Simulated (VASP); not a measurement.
Co2Si3Ru: single point with PBE

The system is Co2Si3Ru.

```
Co Si Ru
1.0
     2.88877    0.00000    0.00000
     0.00000    2.88877    0.00000
     0.00000    0.00000    8.20592
Co Si Ru
2 3 1
Direct
  0.00000 0.00000 0.84080
  0.00000 0.00000 0.15920
  0.50000 0.50000 0.00000
  0.50000 0.50000 0.31919
  0.50000 0.50000 0.68081
  0.00000 0.00000 0.50000
```

- Program: VASP 6.6.1
- Task: single point
- Functional: PBE
- Potentials or basis: VASP PAW PBE potentials, release 64 (Co, Si, Ru_pv)
- Cutoff: 520 eV
- k mesh: 14 × 14 × 6
- Occupations: gaussian, width 0.1 eV
- Spin: no spin polarisation
- Dipole correction: no
- Further INCAR settings: ALGO = Normal; EDIFF = 1e-06; NBANDS = 31

- Pressure: 0.0 GPa
- Largest force: 0.011 eV/Å
- Band gap on the k mesh: zero (bands 22 and 23 overlap by 1.06 eV)

Forces on the atoms (eV/Å):
```
Co   0.000  0.000  0.003
Co   0.000  0.000 -0.003
Si   0.000  0.000  0.000
Si   0.000  0.000 -0.011
Si   0.000  0.000  0.011
Ru   0.000  0.000  0.000
```

Levels at points of the mesh, in eV from the Fermi level:
| k point | band 19 | band 20 | band 21 | band 22 | band 23 | band 24 | band 25 | band 26 |
| --- | --- | --- | --- | --- | --- | --- | --- | --- |
| (0.00, 0.00, 0.00) | -1.02 | -1.02 | -0.59 | 0.08 | 0.68 | 2.23 | 2.23 | 4.19 |
| (0.50, 0.00, 0.00) | -1.98 | -1.97 | -0.82 | -0.43 | -0.41 | 1.05 | 2.43 | 3.57 |
| (0.50, 0.50, 0.00) | -0.56 | -0.51 | -0.14 | 0.13 | 0.13 | 0.70 | 0.70 | 0.88 |
| (0.00, 0.00, 0.50) | -1.33 | -1.21 | -0.59 | 0.42 | 1.08 | 2.72 | 3.17 | 3.17 |
| (0.50, 0.00, 0.50) | -2.12 | -1.30 | -1.21 | -0.42 | -0.40 | 0.97 | 2.08 | 3.17 |
| (0.50, 0.50, 0.50) | -0.97 | -0.56 | -0.51 | -0.16 | 0.88 | 1.00 | 1.46 | 1.56 |

Run time: 5.2 min on 1 thread of AMD EPYC 7R43 64-Core Processor (Zen 3), with other jobs on the host, peak memory 0.36 GiB.

Caveat: the run has no spin polarisation. Spin polarisation is off, so any magnetic state and its effect on volume and gap are missing.
